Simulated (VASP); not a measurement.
# Al3Ru (Im-3m) in VASP: a series of runs, part 2 of 2

VASP 6.6.1. The steps go on from the part before.

## Step 3: Single point, PBE

This run uses another cell than the first one, of 17.66 Å³/atom.

Contents of INCAR:

```
PREC     = Accurate       # precision mode
ENCUT    = 520            # plane-wave cutoff, eV
EDIFF    = 1E-7           # SCF threshold, eV
ISMEAR   = 0              # smearing method
SIGMA    = 0.1            # smearing width, eV
LREAL    = F              # projectors in reciprocal space
LASPH    = T              # aspherical terms in the spheres
NELM     = 100            # most SCF steps
ALGO     = Fast           # electronic algorithm
ISIF     = 2              # what is computed and relaxed
LWAVE    = F              # write WAVECAR
LCHARG   = F              # write CHGCAR
GGA      = PE             # functional
NBANDS   = 20             # bands
```

Contents of KPOINTS:

```
Automatic mesh
0
Gamma
  6 6 6
```

Contents of POSCAR:

```
Al3Ru
1.0
   -2.6040120652      2.6040120652      2.6040120652
    2.6040120652     -2.6040120652      2.6040120652
    2.6040120652      2.6040120652     -2.6040120652
Al Ru
3 1
Direct
    0.0000000000      0.5000000000      0.5000000000
    0.5000000000      0.0000000000      0.5000000000
    0.5000000000      0.5000000000      0.0000000000
    0.0000000000      0.0000000000      0.0000000000
```

Potentials or basis: VASP PAW PBE potentials, release 64 (Al, Ru_pv).

Launch:

```bash
cat potpaw_PBE.64/Al/POTCAR potpaw_PBE.64/Ru_pv/POTCAR > POTCAR
mpirun -np 1 vasp_std > vasp.out
```

OUTCAR:

```text
PREC = Accurate
   ENCUT = 520
   EDIFF = 1E-7
   ISMEAR = 0
   LREAL = F
   LASPH = T
   NELM = 100
   ISIF = 2
   GGA = PE

 ion  position               nearest neighbor table
   1  0.000  0.500  0.500-   2 2.60   3 2.60   4 2.60   4 2.60   3 2.60   2 2.60
   2  0.500  0.000  0.500-   1 2.60   3 2.60   4 2.60   3 2.60   4 2.60   1 2.60
   3  0.500  0.500  0.000-   1 2.60   2 2.60   4 2.60   2 2.60   1 2.60   4 2.60
   4  0.000  0.000  0.000-   1 2.60   2 2.60   3 2.60   1 2.60   2 2.60   3 2.60

  LATTYP: Found a body centered cubic cell.
 ALAT       =     5.2080241304

  Lattice vectors:

 A1 = (  -2.6040120652,   2.6040120652,   2.6040120652)
 A2 = (   2.6040120652,  -2.6040120652,   2.6040120652)
 A3 = (   2.6040120652,   2.6040120652,  -2.6040120652)

Analysis of symmetry for initial positions (statically):
=====================================================================
 Subroutine PRICEL returns:
 Original cell was already a primitive cell.

 Routine SETGRP: Setting up the symmetry group for a
 body centered cubic supercell.

[... 161 lines left out ...]
  energy without entropy =      -18.61392999  energy(sigma->0) =      -18.62001498

 E-fermi :   7.1026     XC(G=0): -10.5045

 val. band max:        7.0947106146   @ k =   0.3333   0.3333   0.0000
 cond. band min:       7.1496183942   @ k =   0.1667   0.1667   0.0000
 fundamental gap:      0.0549077796
 Fermi energy:         7.1026355375

 k-point     1 :       0.0000    0.0000    0.0000
  band No.  band energies     occupation
      1     -34.5332      2.00000
      2     -34.5332      2.00000
      3     -34.5332      2.00000
      4      -2.3319      2.00000
      5       4.6533      2.00000
      6       4.6533      2.00000
[... 357 lines left out ...]
     19      15.3710      0.00000
     20      15.3710      0.00000

------------------------ aborting loop because EDIFF is reached ----------------------------------------

  FORCE on cell =-STRESS in cart. coord.  units (eV):
  Direction    XX          YY          ZZ          XY          YZ          ZX
  --------------------------------------------------------------------------------------
  -------------------------------------------------------------------------------------
  Total        0.0356071      0.0356071      0.0356071     -0.0000000      0.0000000      0.0000000
  in kB        0.8077156      0.8077156      0.8077156     -0.0000000      0.0000000      0.0000000
  external PRESSURE =       0.8077156 kB  Pullay stress =       0.0000000 kB

 VOLUME and BASIS-vectors are now :
 -----------------------------------------------------------------------------
  energy-cutoff  :      520.00
  volume of cell :       70.63
      direct lattice vectors                 reciprocal lattice vectors
    -2.604012065  2.604012065  2.604012065     0.000000000  0.192011399  0.192011399
     2.604012065 -2.604012065  2.604012065     0.192011399  0.000000000  0.192011399
     2.604012065  2.604012065 -2.604012065     0.192011399  0.192011399  0.000000000

 POSITION                                       TOTAL-FORCE (eV/Angst)
 -----------------------------------------------------------------------------------
      2.60401      0.00000      0.00000        -0.000000      0.000000      0.000000
      0.00000      2.60401      0.00000         0.000000      0.000000      0.000000
      0.00000      0.00000      2.60401         0.000000      0.000000     -0.000000
      0.00000      0.00000      0.00000         0.000000     -0.000000      0.000000
 -----------------------------------------------------------------------------------
    total drift:                                0.000000     -0.000000     -0.000000

  FREE ENERGIE OF THE ION-ELECTRON SYSTEM (eV)
  ---------------------------------------------------
  free  energy   TOTEN  =       -18.6260999633 eV

  energy  without entropy=      -18.6139299868  energy(sigma->0) =      -18.62001498
```

stdout:

```text
POSCAR found type information on POSCAR AlRu
 POSCAR found :  2 types and       4 ions
 scaLAPACK will be used
 LDA part: xc-table for (Slater+PW92), standard interpolation
 POSCAR, INCAR and KPOINTS ok, starting setup
 FFT: planning ... GRIDC
 FFT: planning ... GRID_SOFT
 FFT: planning ... GRID
 WAVECAR not read
 entering main loop
```

Run time: 19 s. Hardware: 1 thread of AMD EPYC 9R45 (Zen 5), shared host; peak memory 0.17 GiB.

Results:

| Item | Value |
| --- | --- |
| Free energy | -18.6261 eV |
| Pressure | 0.1 GPa |
| Band gap on the k mesh | zero (an odd number of electrons rules out a gap without spin polarisation) |

The gap in the log of VASP goes by the Fermi energy; the results here count the filled bands.